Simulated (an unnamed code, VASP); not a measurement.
**One calculation of Au, two programs**

File INCAR:

```
SYSTEM = Au
PREC = Accurate ; ENCUT = 500
EDIFF = 1E-7 ; ISMEAR = 0
SIGMA = 0.1 ; LREAL = .FALSE.
LASPH = .TRUE. ; NELM = 120
ALGO = Normal ; ISIF = 3
LWAVE = .FALSE. ; LCHARG = .FALSE.
GGA = PS ; IBRION = 2
NSW = 100 ; EDIFFG = -0.002
GGA_COMPAT = .FALSE. ; NELMIN = 4
```

KPOINTS

```
Automatic mesh
0
G
  18 18 18
  0 0 0
```

The input POSCAR:

```
Au
1.0
    0.0000000000      2.0585000000      2.0585000000
    2.0585000000      0.0000000000      2.0585000000
    2.0585000000      2.0585000000      0.0000000000
Au
1
Direct
    0.0000000000      0.0000000000      0.0000000000
```

Input for the unnamed code:

```yaml
crystal:
  lattice:
    - [0.0, 2.0585, 2.0585]
    - [2.0585, 0.0, 2.0585]
    - [2.0585, 2.0585, 0.0]
  atoms:
    - { symbol: Au, position: [0.0, 0.0, 0.0] }
basis:
  ecutwfc: 420
kpoints:
  mp_grid: { grid: [18, 18, 18] }
hamiltonian:
  xc: pbesol
scf:
  occupations: { method: gaussian, width: 0.1 }
output:
  forces: true
  stress: true
  eigenvalues: true
relax:
  adjacent_minimum: "off"
  f_tol: 0.002
  max_steps: 80
  cell: { stress_tol: 0.02 }
```

Alike in both runs: task relaxation of cell and atoms; functional PBEsol; k mesh 18 × 18 × 18; occupations gaussian, width 0.1 eV; no spin polarisation.

|  | VASP | unnamed code |
| --- | --- | --- |
| version | VASP 6.6.1 | unnamed code |
| potentials or method | VASP PAW PBE potentials, release 64 (Au) | scalar-relativistic, plane waves, PAW |
| plane-wave cutoff (eV) | 500 | 420 |
| valence electrons in the cell | 11 | 19 |

The unnamed code gave:

| Item | Value |
| --- | --- |
| gap on the k mesh at the Fermi level, each at its own relaxed structure (eV) | none |
| relaxed volume (Å³/atom) | 17.02 |
| relaxed length of the cell vector where the two differ most in proportion (Å) | 2.888 |

**Question.** What did VASP give for the same quantities?

**Answer.** gap on the k mesh at the Fermi level, each at its own relaxed structure (eV): none; relaxed volume (Å³/atom): 17.00; relaxed length of the cell vector where the two differ most in proportion (Å): 2.886.

VASP's potentials were made for PBE, not for PBEsol. A gap of «none» marks a metal or a gap that the smearing closes. VASP's potentials hold 11 valence electrons a cell and the unnamed code's 19, so a difference there can come from the potentials and not from the codes.

Neither program's run includes spin-orbit coupling.

How long it took:

|  | unnamed code | VASP |
| --- | --- | --- |
| wall time | 16 s | not given |
| run on | 2 threads | 1 core |
| processor | AMD EPYC (Zen 3) | AMD EPYC (Zen 3) |
| launch command | `dft run input.yaml --threads 2 --pin off --max-ram 5120MiB --backend cpu --events-out ev --progress --plain --runs-dir out` | `mpirun -np 1 vasp_std > vasp.out` |

Each time is that of a single run on a host shared with other jobs, which can slow it. The unnamed code's time covers its whole relaxation, of 5 steps. The unnamed code was a development build. These times show the scale of the cost.
